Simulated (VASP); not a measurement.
# Cr (Fm-3m) in VASP: a series of runs

The runs below take Cr through single point, relaxation of cell and atoms, with r2SCAN.

Everything below comes from runs of VASP 6.6.1. Logs are shortened: lines on timing, memory, paths and dates and some standing lists are left out, and cuts for length are marked.

## Step 1: The cell of the first run

Symmetry: Fm-3m, No. 225, cubic system. The conventional cell has a = 3.598 Å, b = 3.598 Å, c = 3.598 Å, α = 90.00°, β = 90.00°, γ = 90.00°. Cr (site symmetry m-3m) has 12 Cr at 2.54 Å within 3.4 Å.

## Step 2: Single point, r2SCAN

Input file POSCAR:

```
Cr
1.0
    0.0000000000      1.7991902402      1.7991902402
    1.7991902402      0.0000000000      1.7991902402
    1.7991902402      1.7991902402      0.0000000000
Cr
1
Direct
    0.0000000000      0.0000000000      0.0000000000
```

Input file INCAR.step1:

```
SYSTEM = Cr
ALGO = Normal
EDIFF = 1E-4
ENCUT = 520
GGA = PE
ISMEAR = -1
LASPH = .TRUE.
LCHARG = .FALSE.
LREAL = .FALSE.
LWAVE = .TRUE.
NBANDS = 12
NELM = 100
PREC = Accurate
SIGMA = 0.1
```

Input file INCAR.step2:

```
SYSTEM = Cr
ALGO = Normal
EDIFF = 1E-6
ENCUT = 520
ISIF = 2
ISMEAR = -1
ISTART = 1
LASPH = .TRUE.
LCHARG = .FALSE.
LMIXTAU = .TRUE.
LREAL = .FALSE.
LWAVE = .FALSE.
METAGGA = R2SCAN
NBANDS = 12
NELM = 100
PREC = Accurate
SIGMA = 0.1
```

Input file KPOINTS:

```
k-points
0
G
  25 25 25
  0 0 0
```

Potentials or basis: VASP PAW PBE potentials, release 64 (Cr_pv).

Command:

```sh
cat potpaw_PBE.64/Cr_pv/POTCAR > POTCAR
cp INCAR.step1 INCAR
mpirun -np 1 vasp_std > vasp.out
cp INCAR.step2 INCAR
mpirun -np 1 vasp_std > vasp.out
```

OUTCAR:

```text
SYSTEM = Cr
   EDIFF = 1E-6
   ENCUT = 520
   ISIF = 2
   ISMEAR = -1
   ISTART = 1
   LASPH = .TRUE.
   LREAL = .FALSE.
   METAGGA = R2SCAN
   NELM = 100
   PREC = Accurate

 ion  position               nearest neighbor table
   1  0.000  0.000  0.000-

  LATTYP: Found a face centered cubic cell.
 ALAT       =     3.5983804804

  Lattice vectors:

 A1 = (   0.0000000000,   1.7991902402,   1.7991902402)
 A2 = (   1.7991902402,   0.0000000000,   1.7991902402)
 A3 = (   1.7991902402,   1.7991902402,   0.0000000000)

Analysis of symmetry for initial positions (statically):
=====================================================================
 Subroutine PRICEL returns:
 Original cell was already a primitive cell.

 Routine SETGRP: Setting up the symmetry group for a
 face centered cubic supercell.

 Subroutine GETGRP returns: Found 48 space group operations
 (whereof 48 operations were pure point group operations)
 out of a pool of 48 trial point group operations.

The static configuration has the point symmetry O_h .

Analysis of symmetry for dynamics (positions and initial velocities):
=====================================================================
 Subroutine PRICEL returns:
 Original cell was already a primitive cell.

 Routine SETGRP: Setting up the symmetry group for a
 face centered cubic supercell.

 Subroutine GETGRP returns: Found 48 space group operations
 (whereof 48 operations were pure point group operations)
 out of a pool of 48 trial point group operations.

The dynamic configuration has the point symmetry O_h .

 Subroutine INISYM returns: Found 48 space group operations
 (whereof 48 operations are pure point group operations),
 and found     1 'primitive' translations

----------------------------------------------------------------------------------------

                                     Primitive cell

  volume of cell :      11.6483

  direct lattice vectors                    reciprocal lattice vectors
     0.000000000  1.799190240  1.799190240    -0.277902797  0.277902797  0.277902797
     1.799190240  0.000000000  1.799190240     0.277902797 -0.277902797  0.277902797
     1.799190240  1.799190240  0.000000000     0.277902797  0.277902797 -0.277902797

  length of vectors
     2.544439239  2.544439239  2.544439239     0.481341764  0.481341764  0.481341764

  position of ions in fractional coordinates (direct lattice)
     0.000000000  0.000000000  0.000000000

  ion indices of the primitive-cell ions
   primitive index   ion index
                 1           1

----------------------------------------------------------------------------------------

 KPOINTS: k-points

Automatic generation of k-mesh.
 Grid dimensions read from file:
 generate k-points for:   25   25   25

 Generating k-lattice:

  Cartesian coordinates                     Fractional coordinates (reciprocal lattice)
    -0.011116112  0.011116112  0.011116112     0.040000000  0.000000000  0.000000000
     0.011116112 -0.011116112  0.011116112     0.000000000  0.040000000  0.000000000
     0.011116112  0.011116112 -0.011116112     0.000000000  0.000000000  0.040000000

  Length of vectors
     0.019253671  0.019253671  0.019253671

  Shift w.r.t. Gamma in fractional coordinates (k-lattice)
     0.000000000  0.000000000  0.000000000

 Subroutine IBZKPT returns following result:
 ===========================================

 Found    455 irreducible k-points:

 Following reciprocal coordinates:
            Coordinates               Weight
  0.000000  0.000000  0.000000      1.000000
  0.040000  0.000000  0.000000      8.000000
  0.080000  0.000000  0.000000      8.000000
  0.120000  0.000000  0.000000      8.000000
  0.160000  0.000000  0.000000      8.000000
  0.200000  0.000000  0.000000      8.000000
[... 16 lines left out ...]
  0.400000  0.040000  0.000000     24.000000
  0.440000  0.040000  0.000000     24.000000
 [... further k-points ...]
   k-points           NKPTS =    455   k-points in BZ     NKDIM =    455   number of bands    NBANDS=     12
   number of dos      NEDOS =    301   number of ions     NIONS =      1
   total plane-waves  NPLWV =   8000
   dimension x,y,z NGX =    20 NGY =   20 NGZ =   20
   dimension x,y,z NGXF=    40 NGYF=   40 NGZF=   40
   ions per type =               1
   NGX,Y,Z   is equivalent  to a cutoff of  13.07, 13.07, 13.07 a.u.
   NGXF,Y,Z  is equivalent  to a cutoff of  26.13, 26.13, 26.13 a.u.
 SYSTEM =  Cr
   PREC   = accura    normal or accurate (medium, high low for compatibility)
   ISTART =      1    job   : 0-new  1-cont  2-samecut
   ICHARG =      0    charge: 1-file 2-atom 10-const
   ISPIN  =      1    spin polarized calculation?
   LNONCOLLINEAR =      F non collinear calculations
   LSORBIT =      F    spin-orbit coupling
   LASPH  =      T    aspherical Exc in radial PAW
   ENCUT  =  520.0 eV  38.22 Ry    6.18 a.u.   4.73  4.73  4.73*2*pi/ulx,y,z
   NELM   =    100;   NELMIN=  2; NELMDL=  0     # of ELM steps
   EDIFF  = 0.1E-05   stopping-criterion for ELM
   LREAL  =      F    real-space projection
   EDIFFG = 0.1E-04   stopping-criterion for IOM
   NSW    =      0    number of steps for IOM
   IBRION =     -1    ionic relax: 0-MD 1-quasi-New 2-CG
   NFREE  =      0    steps in history (QN), initial steepest desc. (CG)
   ISIF   =      2    stress and relaxation
   ISYM   =      2    0-nonsym 1-usesym 2-fastsym
   POTIM  = 0.5000    time-step for ionic-motion
   TEBEG  =    0.0;   TEEND  =   0.0 temperature during run
   PSTRESS=    0.0 pullay stress
   NELECT =      12.0000    total number of electrons
   NUPDOWN=      -1.0000    fix difference up-down
   EMIN   =  10.00;   EMAX   =-10.00  energy-range for DOS
   EFERMI =   0.00;   METHOD = LEGACY
   ISMEAR =    -1;   SIGMA  =   0.10  broadening in eV -4-tet -1-fermi 0-gaus
   EFERMI_NEDOS =   21; number of points for ismear=-14 and -15
   IALGO  =     38    algorithm
   IMIX   =      4    mixing-type and parameters
     AMIX     =   0.40;   BMIX     =  1.00
     AMIX_MAG =   1.60;   BMIX_MAG =  1.00
  volume/ion in A,a.u.               =      11.65        78.61
  Fermi-wavevector in a.u.,A,eV,Ry     =   1.653414  3.124499 37.195286  2.733776
  Thomas-Fermi vector in A             =   2.741856
   LORBIT       =      0    0 simple, 1 ext, 2 COOP (PROOUT), +10 PAW based schemes
   METAGGA = R2SCAN    functional components
   LHFCALC =     F    Hartree Fock is set to
   AEXX    =    0.0000 exact exchange contribution
   IVDW    =     0    specifies the selected vdW correction
   LEPSILON=     F    determine dielectric tensor
   LRPA    =     F    only Hartree local field effects (RPA)
 non-spin polarized calculation
  energy-cutoff  :      520.00
  volume of cell :       11.65
 maximum number of plane-waves:       331
   NGX =  9   NGY =  9   NGZ =  9

 number of electron      12.0000009 magnetization

 Free energy of the ion-electron system (eV)
  ---------------------------------------------------
  ext. energy  EPLUGINS =         0.00000000
  ---------------------------------------------------
  free energy    TOTEN  =       -14.37800989 eV

  energy without entropy =      -14.32441023  energy(sigma->0) =      -14.35121006

 E-fermi :  10.5786     XC(G=0): -14.9091

 val. band max:       10.5776260499   @ k =   0.4000   0.2800   0.0000
 cond. band min:      10.5803477129   @ k =   0.2400   0.0800   0.0000
 fundamental gap:      0.0027216630
 Fermi energy:        10.5786318951

 k-point     1 :       0.0000    0.0000    0.0000
  band No.  band energies     occupation
      1     -33.4024      2.00000
      2     -33.4023      2.00000
      3     -33.4023      2.00000
      4       2.4248      2.00000
      5      10.0761      1.98695
      6      10.0761      1.98695
      7      10.0761      1.98695
      8      12.1376      0.00000
      9      12.1376      0.00000
     10      14.0930      0.00000
     11      31.0640      0.00000
     12      37.3508      0.00000

 k-point     2 :       0.0400    0.0000    0.0000
  band No.  band energies     occupation
      1     -33.4177      2.00000
      2     -33.4043      2.00000
      3     -33.4042      2.00000
      4       2.4942      2.00000
      5      10.0411      1.99078
      6      10.0995      1.98353
      7      10.0995      1.98353
      8      12.1238      0.00000
      9      12.1238      0.00000
     10      14.0927      0.00000
     11      31.0954      0.00000
     12      36.6607      0.00000

 k-point     3 :       0.0800    0.0000    0.0000
  band No.  band energies     occupation
      1     -33.4626      2.00000
      2     -33.4098      2.00000
      3     -33.4098      2.00000
      4       2.6997      2.00000
      5       9.9416      1.99658
      6      10.1656      1.96836
      7      10.1656      1.96836
      8      12.0873      0.00000
      9      12.0873      0.00000
     10      14.0922      0.00000
     11      31.1505      0.00000
     12      35.2512      0.00000
[... 286 lines left out ...]
 k-point    23 :       0.4000    0.0400    0.0000
  band No.  band energies     occupation
      1     -34.2258      2.00000
      2     -33.5167      2.00000
      3     -33.5102      2.00000
      4       6.1809      2.00000
      5      10.0177      1.99270
      6      10.1778      1.96434
      7      10.2192      1.94652
      8      12.9768      0.00000
      9      13.0774      0.00000
     10      14.0607      0.00000
     11      22.4683      0.00000
     12      30.5186      0.00000

 k-point    24 :       0.4400    0.0400    0.0000
  band No.  band energies     occupation
      1     -34.2878      2.00000
      2     -33.5227      2.00000
      3     -33.5208      2.00000
      4       6.2971      2.00000
      5      10.0238      1.99224
      6      10.1482      1.97334
      7      10.5886      0.95012
      8      13.2206      0.00000
      9      13.2381      0.00000
     10      14.0452      0.00000
     11      21.4162      0.00000
     12      30.2366      0.00000

 [... further k-points ...]
[... 5 lines left out ...]
  --------------------------------------------------------------------------------------
  -------------------------------------------------------------------------------------
  Total        0.0513064      0.0513064      0.0513064      0.0000000     -0.0000000      0.0000000
  in kB        7.0570075      7.0570075      7.0570075      0.0000000     -0.0000000      0.0000000
  external PRESSURE =       7.0570075 kB  Pullay stress =       0.0000000 kB

 VOLUME and BASIS-vectors are now :
 -----------------------------------------------------------------------------
  energy-cutoff  :      520.00
  volume of cell :       11.65
      direct lattice vectors                 reciprocal lattice vectors
     0.000000000  1.799190240  1.799190240    -0.277902797  0.277902797  0.277902797
     1.799190240  0.000000000  1.799190240     0.277902797 -0.277902797  0.277902797
     1.799190240  1.799190240  0.000000000     0.277902797  0.277902797 -0.277902797

 POSITION                                       TOTAL-FORCE (eV/Angst)
 -----------------------------------------------------------------------------------
      0.00000      0.00000      0.00000         0.000000      0.000000      0.000000
 -----------------------------------------------------------------------------------
    total drift:                                0.000000      0.000000     -0.000000

  FREE ENERGIE OF THE ION-ELECTRON SYSTEM (eV)
  ---------------------------------------------------
  free  energy   TOTEN  =       -14.3780098940 eV

  energy  without entropy=      -14.3244102333  energy(sigma->0) =      -14.35121006
```

Run time: 6.2 min. Hardware: 1 thread of Intel Xeon 8259CL, shared host; peak memory 0.18 GiB.

Results:

```
Free energy            : -14.3780 eV
Pressure               : 0.7 GPa
Band gap on the k mesh : zero (band 6 reaches 13.37 eV, above the bottom of band 7 at 10.08 eV)
```

Caveat: the PAW data sets were made with another functional, which shifts forces and pressure a little; the run has no spin polarisation. Spin polarisation is off, so any magnetic state and its effect on volume and gap are missing.

[end of part 1 of 2]
